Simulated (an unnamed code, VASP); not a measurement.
# MgO in VASP and in the unnamed code

```xyz
8
Lattice="3.5213 0.0000 0.0000 1.7607 -3.0495 -4.2394 1.7607 3.0495 -4.2394" Properties=species:S:1:pos:R:3 pbc="T T T"
Mg    5.2820    1.0165   -5.3487
Mg    3.5213   -2.0330   -5.1550
Mg    1.7607   -1.1435   -3.1321
Mg    3.5213    2.1600   -3.1321
O     3.5213   -1.9690   -3.2515
O     1.7607    0.9525   -3.2515
O     3.5213    2.0330   -5.3607
O     5.2820   -1.0165   -5.3817
```

Change from the starting cell: mode 12 frozen in at -0.072 Å and mode 21 at -0.127 Å (largest displacements).

Alike in both runs: task single point; functional PBE; k mesh 8 × 8 × 8; occupations gaussian, width 0.05 eV; no spin polarisation.

|  | VASP | unnamed code |
| --- | --- | --- |
| version | VASP 6.6.1 | unnamed code |
| potentials or method | VASP PAW PBE potentials, release 64 (Mg, O) | scalar-relativistic, plane waves, PAW |
| plane-wave cutoff (eV) | 520 | 520 |
| valence electrons in the cell | 32 | 64 |

The unnamed code gave:

```
gap on the k mesh at the Fermi level (eV)                     : 2.66
least direct gap on the mesh (eV)                             : 2.66
pressure (GPa)                                                : 2.2
traceless stress, the component that is largest in VASP (GPa) : 3.33
rms of the force components (eV/Å)                            : 1.092
```

Estimate VASP's values.

gap on the k mesh at the Fermi level (eV): 2.63; least direct gap on the mesh (eV): 2.63; pressure (GPa): 1.7; traceless stress, the component that is largest in VASP (GPa): 3.28; rms of the force components (eV/Å): 1.105.

Atom by atom the forces differ by 0.014 eV/Å (rms over components). VASP's potentials hold 32 valence electrons a cell and the unnamed code's 64, so a difference there can come from the potentials and not from the codes.

How long it took:

- unnamed code: 70 s of wall time on 2 threads of an Arm Neoverse N1, started by `dft run input.yaml --threads 2 --pin off --max-ram 4096MiB --backend cpu --events-out ev --progress --plain --runs-dir out`.

Each run was timed once on a host shared with other jobs, which can slow it. A time includes anything else that the run computed. The unnamed code was a development build.
